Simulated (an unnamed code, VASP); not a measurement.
**Two plane-wave programs on ZnO**

```
Zn O
1.0
     3.23735    0.00000    0.00000
    -1.61868    2.80363    0.00000
     0.00000    0.00000    5.22206
Zn O
2 2
Direct
  0.66667 0.33333 0.50059
  0.33333 0.66667 0.00059
  0.66667 0.33333 0.87972
  0.33333 0.66667 0.37972
```

Alike in both runs: functional r2SCAN; k mesh 12 × 12 × 7; occupations fermi-dirac, width 0.01 eV; no spin polarisation.

The unnamed code relaxed the structure, and its values are those at the end. VASP's run is a single point on that final structure, the one shown.

|  | VASP | unnamed code |
| --- | --- | --- |
| version | VASP 6.6.1 | unnamed code |
| potentials or method | VASP PAW PBE potentials, release 64 (Zn, O_h) | plane-wave PAW, scalar-relativistic |
| plane-wave cutoff (eV) | 1480 | 500 |
| valence electrons in the cell | 36 | 36 |

|  | VASP | unnamed code | unnamed code less VASP |
| --- | --- | --- | --- |
| gap on the k mesh at the Fermi level (eV) | 1.23 | 1.23 | 0.000 |
| pressure (GPa) | 0.5 | -0.5 | -1.01 |

VASP's potentials were made for PBE, not for r2SCAN. The unnamed code's warnings: stress scf threshold loose.

Time and hardware:

|  | unnamed code | VASP |
| --- | --- | --- |
| wall time | 35 s | not given |
| run on | 1 thread | 1 core |
| processor | Arm Neoverse V2 | Intel Xeon Platinum 8259CL (Skylake/Cascade Lake) |
| launch command | `dft run input.yaml --threads 1 --pin off --max-ram 3072MiB --backend cpu --events-out ev --progress --plain --runs-dir out` | `mpirun -np 1 vasp_std > vasp.out` |

Each time is that of a single run on a shared host, so it is rough. The unnamed code's time covers its whole relaxation, of 2 steps. The unnamed code was a development build. These times show the scale of the cost.
